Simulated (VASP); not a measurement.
# Pt (R-3m) in VASP: electric field gradients with PBE

Aim: the electric field gradients of Pt with PBE.

All numbers are computed with VASP 6.6.1; they aren't measurements. Logs are shortened: lines on timing, memory, paths and dates and some standing lists are left out, and cuts for length are marked.

## Step 1: The cell of the first run

It takes space group R-3m (No. 166, trigonal). Conventional cell: a = 3.657 Å, b = 3.657 Å, c = 4.683 Å, α = 90.00°, β = 90.00°, γ = 120.00°. Pt (site symmetry -3m) has 6 Pt at 2.63 Å within 3.5 Å.

## Step 2: Electric field gradients, PBE (equal xy, yz and zx shear strains of +3 %)

File INCAR:

```
SYSTEM = Pt
PREC = Accurate
ENCUT = 430
EDIFF = 1E-8
ISMEAR = -1
SIGMA = 0.08
LREAL = .FALSE.
LASPH = .TRUE.
NELM = 120
ALGO = Normal
ISIF = 2
LWAVE = .FALSE.
LCHARG = .FALSE.
GGA = PE
LEFG = .TRUE.
NBANDS = 15
GGA_COMPAT = .FALSE.
```

File KPOINTS:

```
Automatic mesh
0
G
  12 12 12
  0 0 0
```

File POSCAR:

```
Pt
1.0
    2.6249474257      0.0393742114      0.0393742114
    0.0393742114      2.6249474257      0.0393742114
    0.0393742114      0.0393742114      2.6249474257
Pt
1
Direct
    0.0000000000      0.0000000000      0.0000000000
```

Potentials or basis: VASP PAW PBE potentials, release 64 (Pt_sv_GW).

Command:

```
cat potpaw_PBE.64/Pt_sv_GW/POTCAR > POTCAR
mpirun -np 1 vasp_std > vasp.out
```

OUTCAR:

```text
SYSTEM = Pt
   PREC = Accurate
   ENCUT = 430
   EDIFF = 1E-8
   ISMEAR = -1
   LREAL = .FALSE.
   LASPH = .TRUE.
   NELM = 120
   ISIF = 2
   GGA = PE

 ion  position               nearest neighbor table
   1  0.000  0.000  0.000-

  LATTYP: Found a trigonal (rhomboedric) cell.
 ALAT       =     2.6255379724
 COS(alpha) =     0.0302114049

  Lattice vectors:

 A1 = (   2.6249474257,   0.0393742114,   0.0393742114)
 A2 = (   0.0393742114,   2.6249474257,   0.0393742114)
 A3 = (   0.0393742114,   0.0393742114,   2.6249474257)

Analysis of symmetry for initial positions (statically):
=====================================================================
 Subroutine PRICEL returns:
 Original cell was already a primitive cell.

 Routine SETGRP: Setting up the symmetry group for a
 trigonal (rhombohedral) supercell.

 Subroutine GETGRP returns: Found 12 space group operations
 (whereof 12 operations were pure point group operations)
 out of a pool of 12 trial point group operations.

The static configuration has the point symmetry D_3d.

Analysis of symmetry for dynamics (positions and initial velocities):
=====================================================================
 Subroutine PRICEL returns:
 Original cell was already a primitive cell.

 Routine SETGRP: Setting up the symmetry group for a
 trigonal (rhombohedral) supercell.

 Subroutine GETGRP returns: Found 12 space group operations
 (whereof 12 operations were pure point group operations)
 out of a pool of 12 trial point group operations.

The dynamic configuration has the point symmetry D_3d.

 Subroutine INISYM returns: Found 12 space group operations
 (whereof 12 operations are pure point group operations),
 and found     1 'primitive' translations

----------------------------------------------------------------------------------------

                                     Primitive cell

  volume of cell :      18.0747

  direct lattice vectors                    reciprocal lattice vectors
     2.624947426  0.039374211  0.039374211     0.381128984 -0.005632448 -0.005632448
     0.039374211  2.624947426  0.039374211    -0.005632448  0.381128984 -0.005632448
     0.039374211  0.039374211  2.624947426    -0.005632448 -0.005632448  0.381128984

  length of vectors
[... 127 lines left out ...]

 E-fermi :   7.7189     XC(G=0): -12.7732

 val. band max:        7.7184735592   @ k =  -0.0833   0.0833   0.0000
 cond. band min:       7.7194049580   @ k =  -0.1667   0.0833   0.0833
 fundamental gap:      0.0009313988
 Fermi energy:         7.7189229394

 k-point     1 :       0.0000    0.0000    0.0000
  band No.  band energies     occupation
      1     -90.3570      2.00000
      2     -44.3712      2.00000
      3     -44.3682      2.00000
      4     -44.3682      2.00000
      5      -0.5829      2.00000
      6       2.1739      2.00000
      7       2.1739      2.00000
      8       8.0213      0.04461
      9       8.0213      0.04461
     10       8.0719      0.02398
     11      22.7226      0.00000
     12      23.0846      0.00000
     13      23.0846      0.00000
     14      28.6980      0.00000
[... 401 lines left out ...]
      2     -44.7720      2.00000
      3     -44.4453      2.00000
      4     -44.3260      2.00000
      5       2.3935      2.00000
      6       3.4533      2.00000
      7       4.5097      2.00000
      8       6.1492      2.00000
      9       7.6741      1.27278
     10       8.1034      0.01622
     11      13.3755      0.00000
     12      23.2254      0.00000
     13      25.6408      0.00000
     14      28.0936      0.00000
     15      29.9647      0.00000

 [... further k-points ...]

------------------------ aborting loop because EDIFF is reached ----------------------------------------

  FORCE on cell =-STRESS in cart. coord.  units (eV):
  Direction    XX          YY          ZZ          XY          YZ          ZX
  --------------------------------------------------------------------------------------
  -------------------------------------------------------------------------------------
  Total       -0.2698370     -0.2698370     -0.2698370     -0.0185642     -0.0185642     -0.0185642
  in kB      -23.9188634    -23.9188634    -23.9188634     -1.6455700     -1.6455700     -1.6455700
  external PRESSURE =     -23.9188634 kB  Pullay stress =       0.0000000 kB

 VOLUME and BASIS-vectors are now :
 -----------------------------------------------------------------------------
  energy-cutoff  :      430.00
  volume of cell :       18.07
      direct lattice vectors                 reciprocal lattice vectors
     2.624947426  0.039374211  0.039374211     0.381128984 -0.005632448 -0.005632448
     0.039374211  2.624947426  0.039374211    -0.005632448  0.381128984 -0.005632448
     0.039374211  0.039374211  2.624947426    -0.005632448 -0.005632448  0.381128984

 POSITION                                       TOTAL-FORCE (eV/Angst)
 -----------------------------------------------------------------------------------
      0.00000      0.00000      0.00000         0.000000      0.000000      0.000000
 -----------------------------------------------------------------------------------
    total drift:                                0.000000      0.000000      0.000000

  FREE ENERGIE OF THE ION-ELECTRON SYSTEM (eV)
  ---------------------------------------------------
  free  energy   TOTEN  =        -5.6171280351 eV

  energy  without entropy=       -5.5891644648  energy(sigma->0) =       -5.60314625

 Electric field gradients (V/A^2)
---------------------------------------------------------------------
 ion       V_xx      V_yy      V_zz      V_xy      V_xz      V_yz
---------------------------------------------------------------------
   1      -0.000     0.000     0.000   -12.623   -12.623   -12.623
---------------------------------------------------------------------

 Electric field gradients after diagonalization (V/A^2)
 (convention: |V_zz| > |V_xx| > |V_yy|)
----------------------------------------------------------------------
 ion       V_xx      V_yy      V_zz     asymmetry (V_yy - V_xx)/ V_zz
----------------------------------------------------------------------
   1      12.623    12.623   -25.247       0.000
----------------------------------------------------------------------

           NMR quadrupolar parameters

 Cq : quadrupolar parameter    Cq=e*Q*V_zz/h
 eta: asymmetry parameters     (V_yy - V_xx)/ V_zz
 Q  : nuclear electric quadrupole moment in mb (millibarn)
----------------------------------------------------------------------
 ion       Cq(MHz)       eta       Q (mb)
----------------------------------------------------------------------
   1      -0.061       0.000       1.000
----------------------------------------------------------------------
```

stdout:

```text
POSCAR found type information on POSCAR Pt
 POSCAR found :  1 types and       1 ions
 scaLAPACK will be used
 LDA part: xc-table for (Slater+PW92), standard interpolation
 POSCAR, INCAR and KPOINTS ok, starting setup
 FFT: planning ... GRIDC
 FFT: planning ... GRID_SOFT
 FFT: planning ... GRID
 WAVECAR not read
 entering main loop
ion   1
```

It took 14 s on 1 thread of Intel Xeon 6975P-C (Granite Rapids), shared host; peak memory 0.15 GiB.

Results:

```
Free energy                             : -5.6171 eV
Pressure                                : -2.4 GPa
Band gap on the k mesh                  : zero (bands 9 and 10 overlap by 3.13 eV)
Largest electric field gradient by atom : Pt -25.2 V/Å²
```

Electric field gradients, principal values (V/Å²):
| atom | least | middle | greatest (by size) |
| --- | --- | --- | --- |
| 1 Pt | 12.623 | 12.623 | -25.247 |

Caveat: the cell differs from its parent crystal (equal xy, yz and zx shear strains of +3 %); without QUAD_EFG the Cq values of the log hold for a quadrupole moment of 1 mb, not for the nuclei; spin-orbit coupling is left out, which moves the levels of the heavy elements.
